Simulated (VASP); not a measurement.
# LuBi2IO3 (a cell with a defect) in VASP: single point with RPBE

Aim: the single point of LuBi2IO3 (a cell with a defect) with RPBE.

Program: VASP 6.6.1. These are calculated values, not measurements. Logs are shortened: lines on timing, memory, paths and dates and some standing lists are left out, and cuts for length are marked.

## 1. The cell of the first run

The cell holds a defect, 7 atoms: a = 3.903 Å, b = 3.939 Å, c = 9.690 Å, α = 91.08°, β = 91.63°, γ = 90.49°.

## 2. Single point, RPBE

POSCAR reads:

```
LuBi2IO3
1.0
    3.9025330000     -0.0171490000     -0.0558610000
   -0.0171490000      3.9392210000     -0.0371750000
   -0.1377160000     -0.0916480000      9.6887920000
Bi I O Lu
2 1 3 1
Direct
    0.5128630000      0.4907760000      0.7434240000
    0.5470570000      0.4557730000      0.2558240000
    0.9770920000      0.0385450000      0.5181650000
    0.5511320000      0.9538970000      0.8562240000
    0.0114530000      0.5224270000      0.8442490000
    0.5322610000      0.9755110000      0.1527520000
    0.9735680000      0.0250730000      0.0151990000
```

INCAR.step1 reads:

```
PREC = Accurate ; ENCUT = 520
EDIFF = 1E-6 ; ISMEAR = 1
SIGMA = 0.243 ; LREAL = F
LASPH = T ; NELM = 100
ALGO = Normal ; ISIF = 2
LWAVE = F ; LCHARG = T
GGA = RP ; NBANDS = 49
```

KPOINTS.step1 reads:

```
Automatic mesh
0
Gamma
  5 5 2
  0.5 0 0.5
```

INCAR.step2 reads:

```
PREC = Accurate ; ENCUT = 520
EDIFF = 1E-6 ; ISMEAR = -5
SIGMA = 0.243 ; LREAL = F
LASPH = T ; NELM = 100
ALGO = Normal ; ISIF = 2
LWAVE = F ; LCHARG = F
GGA = RP ; LORBIT = 11
NBANDS = 49 ; NEDOS = 2001
ICHARG = 11
```

KPOINTS.step2 reads:

```
Automatic mesh
0
Gamma
  8 8 3
```

Potentials or basis: VASP PAW PBE potentials, release 64 (Bi_d, I, O, Lu).

On the command line:

```bash
cat potpaw_PBE.64/Bi_d/POTCAR potpaw_PBE.64/I/POTCAR potpaw_PBE.64/O/POTCAR potpaw_PBE.64/Lu/POTCAR > POTCAR
cp INCAR.step1 INCAR
cp KPOINTS.step1 KPOINTS
mpirun -np 1 vasp_std > vasp.out
cp INCAR.step2 INCAR
cp KPOINTS.step2 KPOINTS
mpirun -np 1 vasp_std > vasp.out
```

OUTCAR:

```text
PREC = Accurate
   ENCUT = 520
   EDIFF = 1E-6
   ISMEAR = -5
   LREAL = F
   LASPH = T
   NELM = 100
   ISIF = 2
   GGA = RP
   LORBIT = 11
   ICHARG = 11

 ion  position               nearest neighbor table
   1  0.513  0.491  0.743-   4 2.11   5 2.15   5 2.22   4 2.40   3 3.37   3 3.44   3 3.61   7 3.67
                             3 3.71   7 3.75
   2  0.547  0.456  0.256-   6 2.12   6 2.30   7 3.35   3 3.46   7 3.58   7 3.69   3 3.74
   3  0.977  0.039  0.518-   1 3.37   1 3.44   2 3.46   1 3.61   1 3.71   2 3.74
   4  0.551  0.954  0.856-   1 2.11   7 2.24   1 2.40   7 2.78
   5  0.011  0.522  0.844-   1 2.15   1 2.22   7 2.57   7 2.60
   6  0.532  0.976  0.153-   2 2.12   7 2.22   2 2.30   7 2.53
   7  0.974  0.025  0.015-   6 2.22   4 2.24   6 2.53   5 2.57   5 2.60   4 2.78   2 3.35   2 3.58
                             1 3.67   2 3.69   1 3.75

  LATTYP: Found a triclinic cell.
 ALAT       =     3.9029704528
 B/A-ratio  =     1.4269392030
 C/A-ratio  =     2.4827766994
 COS(alpha) =     0.0066383134
 COS(beta)  =     0.0284790758
 COS(gamma) =     0.7068918268

  Lattice vectors:

 A1 = (   3.9025330000,  -0.0171490000,  -0.0558610000)
 A2 = (   3.9196820000,  -3.9563700000,  -0.0186860000)
 A3 = (   0.1377160000,   0.0916480000,  -9.6887920000)

Analysis of symmetry for initial positions (statically):
=====================================================================
 Subroutine PRICEL returns:
 Original cell was already a primitive cell.

 Routine SETGRP: Setting up the symmetry group for a
 triclinic supercell.

 Subroutine GETGRP returns: Found  1 space group operations
 (whereof  1 operations were pure point group operations)
 out of a pool of  2 trial point group operations.

The static configuration has the point symmetry C_1 .

Analysis of symmetry for dynamics (positions and initial velocities):
=====================================================================
 Subroutine PRICEL returns:
 Original cell was already a primitive cell.

 Routine SETGRP: Setting up the symmetry group for a
 triclinic supercell.

 Subroutine GETGRP returns: Found  1 space group operations
 (whereof  1 operations were pure point group operations)
 out of a pool of  2 trial point group operations.

The dynamic configuration has the point symmetry C_1 .

[... 118 lines left out ...]
   POTIM  = 0.5000    time-step for ionic-motion
   TEBEG  =    0.0;   TEEND  =   0.0 temperature during run
   PSTRESS=    0.0 pullay stress
   NELECT =      80.0000    total number of electrons
   NUPDOWN=      -1.0000    fix difference up-down
   EMIN   =  10.00;   EMAX   =-10.00  energy-range for DOS
   EFERMI =   0.00;   METHOD = LEGACY
   ISMEAR =    -5;   SIGMA  =   0.24  broadening in eV -4-tet -1-fermi 0-gaus
   EFERMI_NEDOS =   21; number of points for ismear=-14 and -15
   IALGO  =     38    algorithm
   IMIX   =      4    mixing-type and parameters
     AMIX     =   0.40;   BMIX     =  1.00
     AMIX_MAG =   1.60;   BMIX_MAG =  1.00
  volume/ion in A,a.u.               =      21.27       143.55
  Fermi-wavevector in a.u.,A,eV,Ry     =   1.330887  2.515012 24.099471  1.771261
  Thomas-Fermi vector in A             =   2.459940
   LORBIT       =     11    0 simple, 1 ext, 2 COOP (PROOUT), +10 PAW based schemes
   GGA     = RP    functional components
   LHFCALC =     F    Hartree Fock is set to
   AEXX    =    0.0000 exact exchange contribution
   IVDW    =     0    specifies the selected vdW correction
   LEPSILON=     F    determine dielectric tensor
   LRPA    =     F    only Hartree local field effects (RPA)
 non-spin polarized calculation
 Fermi weights with tetrahedron method with Bloechl corrections
  energy-cutoff  :      520.00
  volume of cell :      148.90
 maximum number of plane-waves:      4033
 NGX is ok and might be reduce to    30

 number of electron      80.0000025 magnetization

 Free energy of the ion-electron system (eV)
  ---------------------------------------------------
  ext. energy  EPLUGINS =         0.00000000
  ---------------------------------------------------
  free energy    TOTEN  =       -35.80636294 eV

  energy without entropy =      -35.80636294  energy(sigma->0) =      -35.80636294

 E-fermi :   6.0854     XC(G=0):  -9.8540

 val. band max:        6.0219547096   @ k =   0.0000   0.3750   0.0000
 cond. band min:       6.0802668703   @ k =   0.3750   0.1250   0.3333
 fundamental gap:      0.0583121607
 Fermi energy:         6.0854378335

 k-point     1 :       0.0000    0.0000    0.0000
  band No.  band energies     occupation
      1     -50.8962      2.00000
      2     -21.6158      2.00000
      3     -21.5709      2.00000
      4     -21.5128      2.00000
      5     -17.8373      2.00000
      6     -17.6401      2.00000
[... 1237 lines left out ...]
     48      10.5369      0.00000
     49      10.9454      0.00000

 [... further k-points ...]
[... 5 lines left out ...]
  --------------------------------------------------------------------------------------
  -------------------------------------------------------------------------------------
  Total        3.0530347      8.9638666      1.5396954     -0.3721274      3.0576922      0.0259383
  in kB       32.8512376     96.4529187     16.5674171     -4.0041615     32.9013526      0.2791013
  external PRESSURE =      48.6238578 kB  Pullay stress =       0.0000000 kB

 VOLUME and BASIS-vectors are now :
 -----------------------------------------------------------------------------
  energy-cutoff  :      520.00
  volume of cell :      148.90
      direct lattice vectors                 reciprocal lattice vectors
     3.902533000 -0.017149000 -0.055861000     0.256301186  0.001150264  0.003653933
    -0.017149000  3.939221000 -0.037175000     0.001150264  0.253885124  0.002417894
    -0.137716000 -0.091648000  9.688792000     0.001482125  0.000980766  0.103242385

 POSITION                                       TOTAL-FORCE (eV/Angst)
 -----------------------------------------------------------------------------------
      1.89067      1.85635      7.15599        -0.386293     -0.666017     -1.267500
      2.09186      1.76256      2.43112         0.149534      1.165136      1.659314
      3.74111      0.08759      4.96438         0.049614     -0.413643     -0.620108
      2.01654      3.66969      8.22953        -0.583863      2.315992      1.535119
     -0.08053      1.98039      8.15969         0.765805     -1.041362      2.579453
      2.03940      3.81963      1.41399        -0.494232     -0.588261     -1.628989
      3.79686      0.08068      0.09194         0.499434     -0.771846     -2.257289
 -----------------------------------------------------------------------------------
    total drift:                                0.002798     -0.000591     -0.005283

  FREE ENERGIE OF THE ION-ELECTRON SYSTEM (eV)
  ---------------------------------------------------
  free  energy   TOTEN  =       -35.8063629404 eV

  energy  without entropy=      -35.8063629404  energy(sigma->0) =      -35.80636294

 total charge

# of ion       s       p       d       f       tot
--------------------------------------------------
    1        1.609   0.980  10.049   0.000  12.638
    2        1.590   1.131   9.979   0.000  12.699
    3        1.514   2.809   0.014   0.000   4.337
    4        1.575   3.452   0.000   0.000   5.028
    5        1.580   3.430   0.000   0.000   5.010
    6        1.585   3.447   0.000   0.000   5.031
    7        2.199   6.067   0.674  14.062  23.002
--------------------------------------------------
tot         11.651  21.316  20.717  14.062  67.745
```

Wall time 11 min (1 thread of Intel Xeon Platinum 8259CL at 2.50GHz (Skylake/Cascade Lake), shared host); peak memory 0.74 GiB.

Results:

```
Valence electrons inside the program's atomic spheres : Bi 12.64, 12.70; I 4.34; O 5.03, 5.01 (each value once); Lu 23.00
```

Caveat: the PAW data sets were made with another functional, which shifts forces and pressure a little; spin-orbit coupling is left out, which moves the levels of the heavy elements; tetrahedron occupations give inexact forces and stress in metals.
